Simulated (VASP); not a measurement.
# BeGa2 (P6/mmm) in VASP: further runs

The runs below take BeGa2 through single point, with PBE.

Everything below comes from runs of VASP 6.6.1. Logs are shortened: lines on timing, memory, paths and dates and some standing lists are left out, and cuts for length are marked.

## 1. The cell of the first run

The structure is hexagonal, space group P6/mmm (No. 191). Conventional cell: a = 4.281 Å, b = 4.281 Å, c = 2.722 Å, α = 90.00°, β = 90.00°, γ = 120.00°. Within 3.6 Å of Be (site symmetry 6/mmm) lie 2 Be at 2.72 Å and 12 Ga at 2.82 Å. Within 3.3 Å of Ga (site symmetry -6m2) lie 5 Ga at 2.47 to 2.72 Å and 6 Be at 2.82 Å.

## 2. Single point, PBE

INCAR

```
SYSTEM = BeGa2
PREC     = Accurate       ! precision mode
ENCUT    = 520            ! plane-wave cutoff, eV
EDIFF    = 1E-6           ! SCF threshold, eV
ISMEAR   = 0              ! smearing method
SIGMA    = 0.1            ! smearing width, eV
LREAL    = .FALSE.        ! projectors in reciprocal space
LASPH    = .TRUE.         ! aspherical terms in the spheres
NELM     = 80             ! most SCF steps
ALGO     = Normal         ! electronic algorithm
ISIF     = 2              ! what is computed and relaxed
LWAVE    = .FALSE.        ! write WAVECAR
LCHARG   = .FALSE.        ! write CHGCAR
GGA      = PE             ! functional
NBANDS   = 21             ! bands
```

KPOINTS

```
regular mesh
0
G
  6 6 6
  0 0 0
```

POSCAR

```
BeGa2
1.0
    4.2814731340      0.0000000000      0.0000000000
   -2.1407365670      3.7078644998      0.0000000000
    0.0000000000      0.0000000000      2.7216920133
Be Ga
1 2
Direct
    0.0000000000      0.0000000000      0.0000000000
    0.3333333333      0.6666666667      0.5000000000
    0.6666666667      0.3333333333      0.5000000000
```

Potentials or basis: VASP PAW PBE potentials, release 64 (Be, Ga_d).

Command:

```
$ cat potpaw_PBE.64/Be/POTCAR potpaw_PBE.64/Ga_d/POTCAR > POTCAR
$ mpirun -np 1 vasp_std > vasp.out
```

OUTCAR:

```text
SYSTEM = BeGa2
   PREC = Accurate
   ENCUT = 520
   EDIFF = 1E-6
   ISMEAR = 0
   LREAL = .FALSE.
   LASPH = .TRUE.
   NELM = 80
   ISIF = 2
   GGA = PE

 ion  position               nearest neighbor table
   1  0.000  0.000  0.000-
   2  0.333  0.667  0.500-   3 2.47   3 2.47   3 2.47
   3  0.667  0.333  0.500-   2 2.47   2 2.47   2 2.47

  LATTYP: Found a hexagonal cell.
 ALAT       =     4.2814731340
 C/A-ratio  =     0.6356905505

  Lattice vectors:

 A1 = (   4.2814731340,   0.0000000000,   0.0000000000)
 A2 = (  -2.1407365670,   3.7078644998,   0.0000000000)
 A3 = (   0.0000000000,   0.0000000000,   2.7216920133)

Analysis of symmetry for initial positions (statically):
=====================================================================
 Subroutine PRICEL returns:
 Original cell was already a primitive cell.

 Routine SETGRP: Setting up the symmetry group for a
 hexagonal supercell.

 Subroutine GETGRP returns: Found 24 space group operations
 (whereof 24 operations were pure point group operations)
 out of a pool of 24 trial point group operations.

The static configuration has the point symmetry D_6h.

Analysis of symmetry for dynamics (positions and initial velocities):
=====================================================================
 Subroutine PRICEL returns:
 Original cell was already a primitive cell.

 Routine SETGRP: Setting up the symmetry group for a
 hexagonal supercell.

 Subroutine GETGRP returns: Found 24 space group operations
 (whereof 24 operations were pure point group operations)
 out of a pool of 24 trial point group operations.

The dynamic configuration has the point symmetry D_6h.

 Subroutine INISYM returns: Found 24 space group operations
 (whereof 24 operations are pure point group operations),
 and found     1 'primitive' translations

----------------------------------------------------------------------------------------

                                     Primitive cell

  volume of cell :      43.2072

  direct lattice vectors                    reciprocal lattice vectors
     4.281473134  0.000000000  0.000000000     0.233564469  0.134848509  0.000000000
    -2.140736567  3.707864500  0.000000000     0.000000000  0.269697018  0.000000000
     0.000000000  0.000000000  2.721692013     0.000000000  0.000000000  0.367418501

  length of vectors
     4.281473134  4.281473134  2.721692013     0.269697018  0.269697018  0.367418501

  position of ions in fractional coordinates (direct lattice)
     0.000000000  0.000000000  0.000000000
     0.333333333  0.666666667  0.500000000
     0.666666667  0.333333333  0.500000000

  ion indices of the primitive-cell ions
   primitive index   ion index
                 1           1
                 2           2
                 3           3

----------------------------------------------------------------------------------------

 KPOINTS: regular mesh

Automatic generation of k-mesh.
 Grid dimensions read from file:
 generate k-points for:    6    6    6

 Generating k-lattice:

  Cartesian coordinates                     Fractional coordinates (reciprocal lattice)
     0.038927412  0.022474752  0.000000000     0.166666667 -0.000000000  0.000000000
     0.000000000  0.044949503  0.000000000     0.000000000  0.166666667  0.000000000
     0.000000000  0.000000000  0.061236417     0.000000000  0.000000000  0.166666667

  Length of vectors
     0.044949503  0.044949503  0.061236417

  Shift w.r.t. Gamma in fractional coordinates (k-lattice)
     0.000000000  0.000000000  0.000000000

 Subroutine IBZKPT returns following result:
 ===========================================

 Found     28 irreducible k-points:

 Following reciprocal coordinates:
            Coordinates               Weight
  0.000000  0.000000  0.000000      1.000000
  0.166667  0.000000  0.000000      6.000000
  0.333333 -0.000000  0.000000      6.000000
  0.500000 -0.000000  0.000000      3.000000
  0.166667  0.166667  0.000000      6.000000
  0.333333  0.166667  0.000000     12.000000
[... 16 lines left out ...]
  0.166667  0.000000  0.500000      6.000000
  0.333333 -0.000000  0.500000      6.000000
 [... further k-points ...]
   k-points           NKPTS =     28   k-points in BZ     NKDIM =     28   number of bands    NBANDS=     21
   number of dos      NEDOS =    301   number of ions     NIONS =      3
   total plane-waves  NPLWV =  20480
   dimension x,y,z NGX =    32 NGY =   32 NGZ =   20
   dimension x,y,z NGXF=    64 NGYF=   64 NGZF=   40
   ions per type =               1   2
   NGX,Y,Z   is equivalent  to a cutoff of  12.43, 12.43, 12.22 a.u.
   NGXF,Y,Z  is equivalent  to a cutoff of  24.85, 24.85, 24.43 a.u.
 SYSTEM =  BeGa2
   PREC   = accura    normal or accurate (medium, high low for compatibility)
   ISTART =      0    job   : 0-new  1-cont  2-samecut
   ICHARG =      2    charge: 1-file 2-atom 10-const
   ISPIN  =      1    spin polarized calculation?
   LNONCOLLINEAR =      F non collinear calculations
   LSORBIT =      F    spin-orbit coupling
   LASPH  =      T    aspherical Exc in radial PAW
   ENCUT  =  520.0 eV  38.22 Ry    6.18 a.u.   7.96  7.96  5.06*2*pi/ulx,y,z
   NELM   =     80;   NELMIN=  2; NELMDL= -5     # of ELM steps
   EDIFF  = 0.1E-05   stopping-criterion for ELM
   LREAL  =      F    real-space projection
   EDIFFG = 0.1E-04   stopping-criterion for IOM
   NSW    =      0    number of steps for IOM
   IBRION =     -1    ionic relax: 0-MD 1-quasi-New 2-CG
   NFREE  =      0    steps in history (QN), initial steepest desc. (CG)
   ISIF   =      2    stress and relaxation
   ISYM   =      2    0-nonsym 1-usesym 2-fastsym
   POTIM  = 0.5000    time-step for ionic-motion
   TEBEG  =    0.0;   TEEND  =   0.0 temperature during run
   PSTRESS=    0.0 pullay stress
   NELECT =      28.0000    total number of electrons
   NUPDOWN=      -1.0000    fix difference up-down
   EMIN   =  10.00;   EMAX   =-10.00  energy-range for DOS
   EFERMI =   0.00;   METHOD = LEGACY
   ISMEAR =     0;   SIGMA  =   0.10  broadening in eV -4-tet -1-fermi 0-gaus
   EFERMI_NEDOS =   21; number of points for ismear=-14 and -15
   IALGO  =     38    algorithm
   IMIX   =      4    mixing-type and parameters
     AMIX     =   0.40;   BMIX     =  1.00
     AMIX_MAG =   1.60;   BMIX_MAG =  1.00
  volume/ion in A,a.u.               =      14.40        97.19
  Fermi-wavevector in a.u.,A,eV,Ry     =   1.416692  2.677160 27.307119  2.007017
  Thomas-Fermi vector in A             =   2.538000
   LORBIT       =      0    0 simple, 1 ext, 2 COOP (PROOUT), +10 PAW based schemes
   GGA     = PE    functional components
   LHFCALC =     F    Hartree Fock is set to
   AEXX    =    0.0000 exact exchange contribution
   IVDW    =     0    specifies the selected vdW correction
   LEPSILON=     F    determine dielectric tensor
   LRPA    =     F    only Hartree local field effects (RPA)
 non-spin polarized calculation
 Gauss-broadening in eV      SIGMA  =   0.10
  energy-cutoff  :      520.00
  volume of cell :       43.21
 maximum number of plane-waves:      1185
 NGX is ok and might be reduce to    32

 number of electron      28.0000023 magnetization

 Free energy of the ion-electron system (eV)
  ---------------------------------------------------
  ext. energy  EPLUGINS =         0.00000000
  ---------------------------------------------------
  free energy    TOTEN  =        -8.15356885 eV

  energy without entropy =       -8.14549246  energy(sigma->0) =       -8.14953065

 E-fermi :   6.6557     XC(G=0): -11.2427

 val. band max:        6.4290266596   @ k =   0.1667   0.1667   0.0000
 cond. band min:       6.6711037198   @ k =   0.3333   0.1667   0.1667
 fundamental gap:      0.2420770602
 Fermi energy:         6.6556899589

 k-point     1 :       0.0000    0.0000    0.0000
  band No.  band energies     occupation
      1      -8.8111      2.00000
      2      -8.5594      2.00000
      3      -8.5594      2.00000
      4      -8.5096      2.00000
      5      -8.4056      2.00000
      6      -8.4056      2.00000
[... 13 lines left out ...]
     20      19.1807      0.00000
     21      20.8162      0.00000

 k-point     2 :       0.1667    0.0000    0.0000
  band No.  band energies     occupation
      1      -8.8008      2.00000
      2      -8.6353      2.00000
      3      -8.6264      2.00000
      4      -8.5037      2.00000
      5      -8.4087      2.00000
      6      -8.3948      2.00000
[... 13 lines left out ...]
     20      18.6321      0.00000
     21      19.5078      0.00000

 k-point     3 :       0.3333   -0.0000    0.0000
  band No.  band energies     occupation
      1      -8.7827      2.00000
      2      -8.7154      2.00000
      3      -8.6992      2.00000
      4      -8.5210      2.00000
      5      -8.4193      2.00000
      6      -8.3752      2.00000
[... 13 lines left out ...]
     20      17.0080      0.00000
     21      17.3235      0.00000

 k-point     4 :       0.5000   -0.0000    0.0000
  band No.  band energies     occupation
      1      -8.7824      2.00000
      2      -8.7360      2.00000
      3      -8.7256      2.00000
      4      -8.5323      2.00000
      5      -8.4242      2.00000
      6      -8.3627      2.00000
[... 13 lines left out ...]
     20      16.1624      0.00000
     21      16.2344      0.00000

 k-point     5 :       0.1667    0.1667    0.0000
  band No.  band energies     occupation
      1      -8.7884      2.00000
      2      -8.7117      2.00000
      3      -8.6742      2.00000
      4      -8.4938      2.00000
      5      -8.4191      2.00000
      6      -8.3771      2.00000
[... 13 lines left out ...]
     20      17.8485      0.00000
     21      18.0419      0.00000

 k-point     6 :       0.3333    0.1667    0.0000
  band No.  band energies     occupation
      1      -8.8064      2.00000
      2      -8.7357      2.00000
      3      -8.7081      2.00000
      4      -8.4917      2.00000
      5      -8.4297      2.00000
      6      -8.3502      2.00000
[... 13 lines left out ...]
     20      16.7802      0.00000
     21      17.3964      0.00000

 k-point     7 :       0.3333    0.3333    0.0000
  band No.  band energies     occupation
      1      -8.8349      2.00000
      2      -8.7203      2.00000
      3      -8.7203      2.00000
      4      -8.4366      2.00000
      5      -8.4137      2.00000
      6      -8.4137      2.00000
[... 13 lines left out ...]
     20      17.2229      0.00000
     21      17.2229      0.00000
[... 291 lines left out ...]
      1      -8.7637      2.00000
      2      -8.6431      2.00000
      3      -8.6310      2.00000
      4      -8.5542      2.00000
      5      -8.5312      2.00000
      6      -8.4080      2.00000
[... 13 lines left out ...]
     20      15.6105      0.00000
     21      16.6134      0.00000

 k-point    21 :       0.3333    0.3333    0.3333
  band No.  band energies     occupation
      1      -8.7963      2.00000
      2      -8.6518      2.00000
      3      -8.5880      2.00000
      4      -8.5880      2.00000
      5      -8.4704      2.00000
      6      -8.4704      2.00000
[... 13 lines left out ...]
     20      16.7386      0.00000
     21      16.7386      0.00000

 k-point    22 :       0.0000    0.0000    0.5000
  band No.  band energies     occupation
      1      -8.6412      2.00000
      2      -8.6412      2.00000
      3      -8.5269      2.00000
      4      -8.5269      2.00000
      5      -8.5260      2.00000
      6      -8.3598      2.00000
[... 13 lines left out ...]
     20      11.5057      0.00000
     21      11.5057      0.00000

 k-point    23 :       0.1667    0.0000    0.5000
  band No.  band energies     occupation
      1      -8.6545      2.00000
      2      -8.6356      2.00000
      3      -8.5935      2.00000
      4      -8.5878      2.00000
      5      -8.5166      2.00000
      6      -8.3765      2.00000
[... 13 lines left out ...]
     20      12.8455      0.00000
     21      13.2990      0.00000

 k-point    24 :       0.3333   -0.0000    0.5000
  band No.  band energies     occupation
      1      -8.6785      2.00000
      2      -8.6765      2.00000
      3      -8.6590      2.00000
      4      -8.6221      2.00000
      5      -8.4984      2.00000
      6      -8.4116      2.00000
[... 13 lines left out ...]
     20      14.5426      0.00000
     21      15.4857      0.00000

 [... further k-points ...]

------------------------ aborting loop because EDIFF is reached ----------------------------------------

  FORCE on cell =-STRESS in cart. coord.  units (eV):
  Direction    XX          YY          ZZ          XY          YZ          ZX
  --------------------------------------------------------------------------------------
  -------------------------------------------------------------------------------------
  Total        2.0488368      2.0488368      1.1046269      0.0000000      0.0000000      0.0000000
  in kB       75.9734583     75.9734583     40.9609611      0.0000000      0.0000000      0.0000000
  external PRESSURE =      64.3026259 kB  Pullay stress =       0.0000000 kB

 VOLUME and BASIS-vectors are now :
 -----------------------------------------------------------------------------
  energy-cutoff  :      520.00
  volume of cell :       43.21
      direct lattice vectors                 reciprocal lattice vectors
     4.281473134  0.000000000  0.000000000     0.233564469  0.134848509  0.000000000
    -2.140736567  3.707864500  0.000000000     0.000000000  0.269697018  0.000000000
     0.000000000  0.000000000  2.721692013     0.000000000  0.000000000  0.367418501

 POSITION                                       TOTAL-FORCE (eV/Angst)
 -----------------------------------------------------------------------------------
      0.00000      0.00000      0.00000         0.000000      0.000000      0.000000
     -0.00000      2.47191      1.36085        -0.000000      0.000000      0.000000
      2.14074      1.23595      1.36085         0.000000      0.000000      0.000000
 -----------------------------------------------------------------------------------
    total drift:                               -0.000000      0.000000     -0.000000

  FREE ENERGIE OF THE ION-ELECTRON SYSTEM (eV)
  ---------------------------------------------------
  free  energy   TOTEN  =        -8.1535688486 eV

  energy  without entropy=       -8.1454924600  energy(sigma->0) =       -8.14953065
```

It took 7 s on 1 thread of Intel Xeon 6975P-C (Granite Rapids), shared host; peak memory 0.17 GiB.

What came out:

- Free energy: -8.1536 eV
- Pressure: 6.4 GPa
- Band gap on the k mesh: zero (bands 14 and 15 overlap by 5.91 eV)

Stress tensor (GPa, compression positive):
```
7.60 0.00 0.00
0.00 7.60 0.00
0.00 0.00 4.10
```

Levels at points of the mesh, in eV from the Fermi level:
```tsv
k point	band 12	band 13	band 14	band 15	band 16	band 17
(0.00, 0.00, 0.00)	-1.48	-1.48	-1.35	-0.95	-0.95	0.77
(0.50, 0.00, 0.00)	-8.72	-4.25	-2.69	5.94	6.42	7.14
(0.00, 0.00, 0.50)	-5.94	1.98	1.98	2.63	2.63	3.10
(0.50, 0.00, 0.50)	-4.86	-4.00	-2.37	0.03	0.96	2.04
```

Caveat: the k points lie up to 0.38 Å⁻¹ apart, too coarse for converged energies and pressures of a metal.

## 3. Single point, PBE

This run uses another cell than the first one, of 15.55 Å³/atom.

INCAR

```
PREC = Accurate
ENCUT = 520
EDIFF = 1E-6
ISMEAR = 0
SIGMA = 0.1
LREAL = F
LASPH = T
NELM = 100
ALGO = Fast
ISIF = 2
LWAVE = F
LCHARG = F
GGA = PE
NBANDS = 21
```

KPOINTS

```
Automatic mesh
0
Gamma
  6 6 6
```

POSCAR

```
BeGa2
1.0
    4.4038052002      0.0000000000      0.0000000000
   -2.2019026001      3.8138071767      0.0000000000
    0.0000000000      0.0000000000      2.7773299850
Be Ga
1 2
Direct
    0.0000000000      0.0000000000      0.0000000000
    0.3333333333      0.6666666667      0.5000000000
    0.6666666667      0.3333333333      0.5000000000
```

Potentials or basis: VASP PAW PBE potentials, release 64 (Be, Ga_d).

Command:

```
$ cat potpaw_PBE.64/Be/POTCAR potpaw_PBE.64/Ga_d/POTCAR > POTCAR
$ mpirun -np 1 vasp_std > vasp.out
```

It took 11 s on 1 thread of Intel Xeon 6975P-C (Granite Rapids), shared host; peak memory 0.18 GiB.

The run converged. Its results:

```
Free energy            : -8.2211 eV
Pressure               : 0.1 GPa
Band gap on the k mesh : zero (bands 14 and 15 overlap by 5.39 eV)
```

Levels at points of the mesh, in eV from the Fermi level:
```tsv
k point	band 12	band 13	band 14	band 15	band 16	band 17
(0.00, 0.00, 0.00)	-1.60	-1.27	-1.27	-0.74	-0.74	0.57
(0.50, 0.00, 0.00)	-8.19	-3.83	-2.67	5.55	6.15	6.63
(0.00, 0.00, 0.50)	-5.41	1.98	1.98	2.49	2.55	3.16
(0.50, 0.00, 0.50)	-4.49	-3.56	-2.10	0.21	0.81	2.06
```

Caveat: the k points lie up to 0.38 Å⁻¹ apart, too coarse for converged energies and pressures of a metal.

The gap in the log of VASP goes by the Fermi energy; the results here count the filled bands.